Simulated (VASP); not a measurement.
ZnCdO2, 4 atoms in the cell. Symmetry: P3m1, No. 156, trigonal system. The conventional cell has a = 3.370 Å, b = 3.370 Å, c = 5.614 Å, α = 90.00°, β = 90.00°, γ = 120.00°. Cd (site symmetry 3m) has 4 O at 2.15 to 2.19 Å within 2.8 Å. Zn (site symmetry 3m) has 4 O at 1.94 to 2.03 Å within 2.6 Å. O (site symmetry 3m) has 3 Zn at 2.03 Å and 1 Cd at 2.19 Å within 2.7 Å. Within 2.6 Å of O (site symmetry 3m) lie 1 Zn at 1.94 Å and 3 Cd at 2.15 Å. 

```yaml
Program: VASP 6.6.1
Task: single point
Functional: PBEsol
Potentials_or_basis: VASP PAW PBE potentials, release 64 (Cd, Zn, O)
Cutoff: 600 eV
k_mesh: 15 × 15 × 8
Occupations: gaussian, width 0.1 eV
Spin: no spin polarisation
Dipole_correction: no
Further_INCAR_settings: ALGO = Normal; EDIFF = 1e-06; NBANDS = 26
```

Potentials or basis: VASP PAW PBE potentials, release 64 (Cd, Zn, O).

Command:

```sh
$ cat potpaw_PBE.64/Cd/POTCAR potpaw_PBE.64/Zn/POTCAR potpaw_PBE.64/O/POTCAR > POTCAR
$ mpirun -np 1 vasp_std > vasp.out
```

Hardware: 1 thread of AMD EPYC 9R45 96-Core Processor (Zen 5), on a shared host.

Task: Estimate the wall time of this run.

Result: Run time: 3.4 min on 1 thread of AMD EPYC 9R45 96-Core Processor (Zen 5), with other jobs on the host, peak memory 0.41 GiB. Counts: scf iterations 15, k points 192.
